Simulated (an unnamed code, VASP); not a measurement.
**One calculation of HfO2, two programs**

```
Hf O
1.0
     3.61685    0.00000    0.00000
     1.80843    3.13228    0.00000
     1.80843    1.04409    2.95315
Hf O
1 2
Direct
  0.00000 0.00000 0.00000
  0.25000 0.25000 0.25000
  0.75000 0.75000 0.75000
```

Alike in both runs: task single point; functional PBE0; k mesh 4 × 4 × 4; no spin polarisation.

|  | VASP | unnamed code |
| --- | --- | --- |
| version | VASP 6.6.1 | unnamed code |
| potentials or method | VASP PAW PBE potentials, release 64 (Hf_pv, O), cutoff 520 eV | plane waves, PAW |
| occupations | gaussian, width 0.01 eV | fixed |
| valence electrons in the cell | 22 | 38 |

VASP gave:

```
gap on the k mesh at the Fermi level (eV) : 6.04
```

Problem. Estimate the unnamed code's values.

Solution. gap on the k mesh at the Fermi level (eV): 6.06.

VASP's potentials hold 22 valence electrons a cell and the unnamed code's 38, so a difference there can come from the potentials and not from the codes.

The k mesh is coarse, so the values compare programs but aren't converged. Neither program's run includes spin-orbit coupling.
